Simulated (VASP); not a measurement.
# Cd (P6_3/mmc) in VASP: relaxation of cell and atoms with PBE

Aim: the relaxation of cell and atoms of Cd with PBE.

All numbers are computed with VASP 6.6.1; they aren't measurements. Logs are shortened: lines on timing, memory, paths and dates and some standing lists are left out, and cuts for length are marked.

### 1 The cell of the first run

Symmetry: P6_3/mmc, No. 194, hexagonal system. The conventional cell has a = 2.727 Å, b = 2.727 Å, c = 4.414 Å, α = 90.00°, β = 90.00°, γ = 120.00°. Cd (site symmetry -6m2) has 12 Cd at 2.71 to 2.73 Å within 3.6 Å.

### 2 Relaxation of cell and atoms, PBE

The input, INCAR:

```
ALGO = Normal ; EDIFF = 1E-7
EDIFFG = -0.05 ; ENCUT = 630
GGA = PE ; GGA_COMPAT = F
IBRION = 2 ; ISIF = 3
ISMEAR = 0 ; LASPH = T
LCHARG = F ; LREAL = F
LWAVE = F ; NELM = 120
NELMIN = 4 ; NSW = 80
PREC = Accurate ; SIGMA = 0.1
```

The input, KPOINTS:

```
k-points
0
Gamma
  12 12 4
```

The input, POSCAR:

```
Cd
1.0
    2.7272212630      0.0000000000      0.0000000000
   -1.3636106315      2.3618428955      0.0000000000
    0.0000000000      0.0000000000      4.4135733510
Cd
2
Direct
    0.3333333333      0.6666666667      0.2500000000
    0.6666666667      0.3333333333      0.7500000000
```

Potentials or basis: VASP PAW PBE potentials, release 64 (Cd_sv_GW).

On the command line:

```bash
$ cat potpaw_PBE.64/Cd_sv_GW/POTCAR > POTCAR
$ mpirun -np 1 vasp_std > vasp.out
```

OUTCAR:

```text
EDIFF = 1E-7
   EDIFFG = -0.05
   ENCUT = 630
   GGA = PE
   IBRION = 2
   ISIF = 3
   ISMEAR = 0
   LASPH = T
   LREAL = F
   NELM = 120
   NELMIN = 4
   NSW = 80
   PREC = Accurate

 ion  position               nearest neighbor table
   1  0.333  0.667  0.250-
   2  0.667  0.333  0.750-

  LATTYP: Found a hexagonal cell.
 ALAT       =     2.7272212630
 C/A-ratio  =     1.6183407672

  Lattice vectors:

 A1 = (   2.7272212630,   0.0000000000,   0.0000000000)
 A2 = (  -1.3636106315,   2.3618428955,   0.0000000000)
 A3 = (   0.0000000000,   0.0000000000,   4.4135733510)

Analysis of symmetry for initial positions (statically):
=====================================================================
 Subroutine PRICEL returns:
 Original cell was already a primitive cell.

 Routine SETGRP: Setting up the symmetry group for a
 hexagonal supercell.

 Subroutine GETGRP returns: Found 24 space group operations
 (whereof 12 operations were pure point group operations)
 out of a pool of 24 trial point group operations.

The static configuration has the point symmetry D_3d.
 The point group associated with its full space group is D_6h.

Analysis of symmetry for dynamics (positions and initial velocities):
=====================================================================
 Subroutine PRICEL returns:
 Original cell was already a primitive cell.

 Routine SETGRP: Setting up the symmetry group for a
 hexagonal supercell.

 Subroutine GETGRP returns: Found 24 space group operations
 (whereof 12 operations were pure point group operations)
 out of a pool of 24 trial point group operations.

The dynamic configuration has the point symmetry D_3d.
 The point group associated with its full space group is D_6h.

 Subroutine INISYM returns: Found 24 space group operations
 (whereof 12 operations are pure point group operations),
 and found     1 'primitive' translations

----------------------------------------------------------------------------------------

                                     Primitive cell

  volume of cell :      28.4290

  direct lattice vectors                    reciprocal lattice vectors
     2.727221263  0.000000000  0.000000000     0.366673586  0.211699094  0.000000000
    -1.363610632  2.361842896  0.000000000     0.000000000  0.423398187  0.000000000
     0.000000000  0.000000000  4.413573351     0.000000000  0.000000000  0.226573781

  length of vectors
     2.727221263  2.727221263  4.413573351     0.423398187  0.423398187  0.226573781

[... 33 lines left out ...]
 Found     57 irreducible k-points:

 Following reciprocal coordinates:
            Coordinates               Weight
  0.000000  0.000000  0.000000      1.000000
  0.083333  0.000000  0.000000      6.000000
  0.166667  0.000000  0.000000      6.000000
  0.250000  0.000000  0.000000      6.000000
  0.333333  0.000000  0.000000      6.000000
  0.416667  0.000000  0.000000      6.000000
[... 16 lines left out ...]
  0.250000  0.000000  0.250000     12.000000
  0.333333  0.000000  0.250000     12.000000
 [... further k-points ...]
   k-points           NKPTS =     57   k-points in BZ     NKDIM =     57   number of bands    NBANDS=     24
   number of dos      NEDOS =    301   number of ions     NIONS =      2
   total plane-waves  NPLWV =  20736
   dimension x,y,z NGX =    24 NGY =   24 NGZ =   36
   dimension x,y,z NGXF=    48 NGYF=   48 NGZF=   72
   ions per type =               2
   NGX,Y,Z   is equivalent  to a cutoff of  14.63, 14.63, 13.56 a.u.
   NGXF,Y,Z  is equivalent  to a cutoff of  29.26, 29.26, 27.12 a.u.
 SYSTEM =  unknown system
   PREC   = accura    normal or accurate (medium, high low for compatibility)
   ISTART =      0    job   : 0-new  1-cont  2-samecut
   ICHARG =      2    charge: 1-file 2-atom 10-const
   ISPIN  =      1    spin polarized calculation?
   LNONCOLLINEAR =      F non collinear calculations
   LSORBIT =      F    spin-orbit coupling
   LASPH  =      T    aspherical Exc in radial PAW
   ENCUT  =  630.0 eV  46.30 Ry    6.80 a.u.   5.58  5.58  9.03*2*pi/ulx,y,z
   NELM   =    120;   NELMIN=  4; NELMDL= -5     # of ELM steps
   EDIFF  = 0.1E-06   stopping-criterion for ELM
   LREAL  =      F    real-space projection
   EDIFFG = -.5E-01   stopping-criterion for IOM
   NSW    =     80    number of steps for IOM
   IBRION =      2    ionic relax: 0-MD 1-quasi-New 2-CG
   NFREE  =      1    steps in history (QN), initial steepest desc. (CG)
   ISIF   =      3    stress and relaxation
   ISYM   =      2    0-nonsym 1-usesym 2-fastsym
   POTIM  = 0.5000    time-step for ionic-motion
   TEBEG  =    0.0;   TEEND  =   0.0 temperature during run
   PSTRESS=    0.0 pullay stress
   NELECT =      40.0000    total number of electrons
   NUPDOWN=      -1.0000    fix difference up-down
   EMIN   =  10.00;   EMAX   =-10.00  energy-range for DOS
   EFERMI =   0.00;   METHOD = LEGACY
   ISMEAR =     0;   SIGMA  =   0.10  broadening in eV -4-tet -1-fermi 0-gaus
   EFERMI_NEDOS =   21; number of points for ismear=-14 and -15
   IALGO  =     38    algorithm
   IMIX   =      4    mixing-type and parameters
     AMIX     =   0.40;   BMIX     =  1.00
     AMIX_MAG =   1.60;   BMIX_MAG =  1.00
  volume/ion in A,a.u.               =      14.21        95.92
  Fermi-wavevector in a.u.,A,eV,Ry     =   1.834457  3.466621 45.786778  3.365233
  Thomas-Fermi vector in A             =   2.888070
   LORBIT       =      0    0 simple, 1 ext, 2 COOP (PROOUT), +10 PAW based schemes
   GGA     = PE    functional components
   LHFCALC =     F    Hartree Fock is set to
   AEXX    =    0.0000 exact exchange contribution
   IVDW    =     0    specifies the selected vdW correction
   LEPSILON=     F    determine dielectric tensor
   LRPA    =     F    only Hartree local field effects (RPA)
 conjugate gradient relaxation of ions
 non-spin polarized calculation
 Gauss-broadening in eV      SIGMA  =   0.10
  energy-cutoff  :      630.00
  volume of cell :       28.43
 maximum number of plane-waves:      1039
 NGX is ok and might be reduce to    24
   NGX = 11   NGY = 11   NGZ = 19

--------------------------------------- Ionic step        1  -------------------------------------------

 number of electron      40.0000021 magnetization

 Free energy of the ion-electron system (eV)
  ---------------------------------------------------
  ext. energy  EPLUGINS =         0.00000000
  ---------------------------------------------------
  free energy    TOTEN  =         0.82895451 eV

  energy without entropy =        0.82986559  energy(sigma->0) =        0.82941005

 E-fermi :  12.7398     XC(G=0): -13.8498

 val. band max:       12.6608156692   @ k =   0.1667   0.0833   0.0000
 cond. band min:      12.8296896380   @ k =   0.2500   0.0000   0.0000
 fundamental gap:      0.1688739688
 Fermi energy:        12.7398207339
[... 1592 lines left out ...]
--------------------------------------- Ionic step        9  -------------------------------------------

 number of electron      39.9999998 magnetization

 Free energy of the ion-electron system (eV)
  ---------------------------------------------------
  ext. energy  EPLUGINS =         0.00000000
  ---------------------------------------------------
  free energy    TOTEN  =        -1.35063952 eV

  energy without entropy =       -1.34667337  energy(sigma->0) =       -1.34865645

 E-fermi :   6.8259     XC(G=0): -11.3938

 val. band max:        6.7596994329   @ k =   0.2500   0.0833   0.0000
 cond. band min:       6.8617881182   @ k =   0.2500   0.1667   0.0000
 fundamental gap:      0.1020886853
 Fermi energy:         6.8258750357
[... 677 lines left out ...]
  FREE ENERGIE OF THE ION-ELECTRON SYSTEM (eV)
  ---------------------------------------------------
  free  energy   TOTEN  =        -1.3506395220 eV

  energy  without entropy=       -1.3466733727  energy(sigma->0) =       -1.34865645

 reached required accuracy - stopping structural energy minimisation
```

OSZICAR:

```text
N       E                     dE             d eps       ncg     rms          rms(c)
DAV:   1     0.116139268028E+04    0.11614E+04   -0.28430E+04  2792   0.325E+03
DAV:   2     0.120671390800E+03   -0.10407E+04   -0.10109E+04  2736   0.111E+03
DAV:   3     0.558457354579E+01   -0.11509E+03   -0.11447E+03  4280   0.465E+02
[... 104 lines left out ...]
DAV:   5    -0.135056845226E+01    0.33967E-02   -0.73791E-03  4304   0.179E+00    0.463E-02
DAV:   6    -0.135063625556E+01   -0.67803E-04   -0.71097E-04  3512   0.314E-01    0.323E-02
DAV:   7    -0.135063802746E+01   -0.17719E-05   -0.28070E-05  4352   0.104E-01    0.152E-02
DAV:   8    -0.135063948908E+01   -0.14616E-05   -0.17418E-06  4352   0.274E-02    0.250E-03
DAV:   9    -0.135063952201E+01   -0.32931E-07   -0.55102E-08  2008   0.853E-03
   9 F= -.13506395E+01 E0= -.13486564E+01  d E =-.193932E-01
```

Run time: 2.9 min. Hardware: 1 thread of Intel Xeon 6975P-C (Granite Rapids), shared host; peak memory 0.2 GiB.

What came out:

| Property | Result |
| --- | --- |
| Free energy | -1.3506 eV |
| Relaxed volume | 21.26 Å³/atom |
| Relaxed cell | a = 3.034 Å, b = 3.034 Å, c = 5.334 Å, α = 90.00°, β = 90.00°, γ = 120.00° |
| Space group after relaxing (to 0.1 Å) | P6_3/mmc (No. 194) |
| Energy gained by relaxing | 1089.8 meV/atom |
| Ionic steps | 9 |
| Pressure after relaxing | 0.2 GPa |
| Band gap on the k mesh | zero (bands 20 and 21 overlap by 3.67 eV) |

Stress tensor (GPa, compression positive):
```
0.07 0.00 0.00
0.00 0.07 0.00
0.00 0.00 0.34
```

Step by step:
| step | energy change (eV) | largest force (eV/Å) | pressure (GPa) | volume (Å³) |
| --- | --- | --- | --- | --- |
| 1 | 0.0000 | 0.0000 | 75.91 | 28.43 |
| 2 | -1.4758 | 0.0000 | -7.83 | 66.11 |
| 3 | -2.1502 | 0.0000 | -1.92 | 44.03 |
| 4 | -2.1567 | 0.0000 | -1.21 | 43.36 |
| 5 | -2.1604 | 0.0000 | 0.10 | 42.31 |
| 6 | -2.1602 | 0.0000 | -0.33 | 42.62 |
| 7 | -2.1625 | 0.0000 | -0.31 | 42.62 |
| 8 | -2.1714 | 0.0000 | -0.25 | 42.60 |
| 9 | -2.1796 | 0.0000 | 0.16 | 42.52 |

Final structure:
```cif
data_structure
_symmetry_space_group_name_H-M 'P 1'
_symmetry_Int_Tables_number 1
_cell_length_a 3.0337
_cell_length_b 3.0337
_cell_length_c 5.3342
_cell_angle_alpha 90.000
_cell_angle_beta 90.000
_cell_angle_gamma 120.000
_cell_volume 42.52
loop_
_atom_site_label
_atom_site_type_symbol
_atom_site_fract_x
_atom_site_fract_y
_atom_site_fract_z
_atom_site_occupancy
Cd1 Cd 0.33333 0.66667 0.25000 1
Cd2 Cd 0.66667 0.33333 0.75000 1
```

Levels at points of the mesh, in eV from the Fermi level:
```csv
k point,band 16,band 17,band 18,band 19,band 20,band 21,band 22,band 23,band 24
"(0.00, 0.00, 0.00)",-8.97,-8.97,-8.61,-8.61,-2.97,-2.36,13.11,13.58,13.58
"(0.50, 0.00, 0.00)",-8.58,-8.44,-8.39,-2.72,-2.31,2.25,2.93,3.43,5.31
"(0.00, 0.00, 0.50)",-8.75,-8.75,-8.75,-7.49,-7.49,4.79,4.79,13.39,13.39
"(0.50, 0.00, 0.50)",-8.59,-8.41,-8.41,-1.81,-1.81,-0.22,-0.22,9.28,9.28
```

Caveat: the volume moved by over 15 % at a fixed basis, so the end points are rough.

The gap in the log of VASP goes by the Fermi energy; the results here count the filled bands.